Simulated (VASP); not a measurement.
**SiC: single point with PBE**

The system is SiC.

```
CELL_PARAMETERS angstrom
0.00000 2.17805 2.17805
2.17805 0.00000 2.17805
2.17805 2.17805 0.00000
ATOMIC_POSITIONS crystal
Si 0.00000 0.00000 0.00000
C 0.25000 0.25000 0.25000
```

* Program: VASP 6.6.1
* Task: single point
* Functional: PBE
* Potentials or basis: VASP PAW PBE potentials, release 64 (Si, C)
* Cutoff: 520 eV
* k mesh: 10 × 10 × 10
* Occupations: gaussian, width 0.01 eV
* Spin: no spin polarisation

| Property | Result |
| --- | --- |
| Pressure | 3.5 GPa |
| Band gap on the k mesh | 1.36 eV (least direct gap 4.54 eV) |

Levels at points of the mesh, in eV from the valence-band top:
```tsv
k point	band 1	band 2	band 3	band 4	band 5	band 6	band 7	band 8
(0.00, 0.00, 0.00)	-15.41	0.00	0.00	0.00	6.25	7.32	7.32	7.32
(0.50, 0.00, 0.00)	-11.84	-8.54	-1.05	-1.05	5.45	7.23	7.23	10.06
(0.50, 0.50, 0.00)	-10.39	-7.80	-3.19	-3.19	1.36	4.33	14.05	14.05
```

Run time: 13 s on 1 thread of Intel(R) Xeon(R) Platinum 8375C CPU @ 2.90GHz (Ice Lake) (shared host), peak memory 0.13 GiB.

Caveat: the cell stands under pressure. A k mesh can miss the band edges.
